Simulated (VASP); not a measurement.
# Hf: single point with PBEsol

The system is Hf.

```
Hf
1.0
     4.91929    0.00000    0.00000
    -2.45965    4.26023    0.00000
     0.00000    0.00000    3.06098
Hf
3
Direct
  0.66667 0.33333 0.50000
  0.33333 0.66667 0.50000
  0.00000 0.00000 0.00000
```

This isn't the form of Hf at room conditions, which is hcp.

```json
{
  "Program": "VASP 6.6.1",
  "Task": "single point",
  "Functional": "PBEsol",
  "Potentials or basis": "VASP PAW PBE potentials, release 64 (Hf_pv)",
  "Cutoff": "500 eV",
  "k mesh": "3 × 3 × 6",
  "Occupations": "gaussian, width 0.1 eV",
  "Spin": "no spin polarisation"
}
```

The pressure is -0.7 GPa. The band gap on the k mesh is zero (bands 15 and 16 overlap by 0.86 eV).

Stress tensor (GPa, compression positive):
```
-0.99  0.00  0.00
 0.00 -0.99  0.00
 0.00  0.00 -0.17
```

Levels at points of the mesh, in eV from the Fermi level:
| k point | band 12 | band 13 | band 14 | band 15 | band 16 | band 17 | band 18 | band 19 |
| --- | --- | --- | --- | --- | --- | --- | --- | --- |
| (0.00, 0.00, 0.00) | -0.71 | -0.66 | -0.66 | -0.66 | -0.66 | 1.01 | 2.12 | 2.12 |
| (0.00, 0.00, 0.50) | -2.69 | -2.21 | -2.05 | -2.05 | 1.35 | 1.35 | 2.01 | 2.01 |

Run time: 19 s on 1 thread of Intel Xeon 8259CL (shared host), peak memory 0.17 GiB.

Caveat: the k points lie up to 0.49 Å⁻¹ apart, too coarse for converged energies and pressures of a metal; the PAW data sets were made with another functional, which shifts forces and pressure a little; spin-orbit coupling is left out, which moves the levels of the heavy elements.
